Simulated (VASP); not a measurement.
A run of VASP 6.6.1:

INCAR

```
SYSTEM = AlCo
  PREC = Accurate
  ENCUT = 600
  EDIFF = 1E-7
  ISMEAR = -1
  SIGMA = 0.05
  LREAL = .FALSE.
  LASPH = .TRUE.
  NELM = 120
  ALGO = Normal
  ISIF = 3
  LWAVE = .FALSE.
  LCHARG = .FALSE.
  GGA = PE
  IBRION = 2
  NSW = 60
  EDIFFG = -0.005
  GGA_COMPAT = .FALSE.
  NELMIN = 4
```

File KPOINTS:

```
regular mesh
0
G
  14 14 14
  0 0 0
```

Contents of POSCAR:

```
AlCo
1.0
    0.0000000000      2.4137972614      2.4137972614
    2.4137972614      0.0000000000      2.4137972614
    2.4137972614      2.4137972614      0.0000000000
Co Al
1 1
Direct
    0.0000000000      0.0000000000      0.0000000000
    0.5000000000      0.5000000000      0.5000000000
```

Potentials or basis: VASP PAW PBE potentials, release 64 (Co, Al).

Run with:

```console
$ cat potpaw_PBE.64/Co/POTCAR potpaw_PBE.64/Al/POTCAR > POTCAR
$ mpirun -np 1 vasp_std > vasp.out
```

Hardware: 1 thread of Intel Xeon 8481C, on a shared host.

Question: How long does it take, and how much memory?

Answer: Run time: 68 s on 1 thread of Intel Xeon 8481C, on a shared host, peak memory 0.2 GiB. Counts: scf iterations 31, k points 104, ion steps 3.
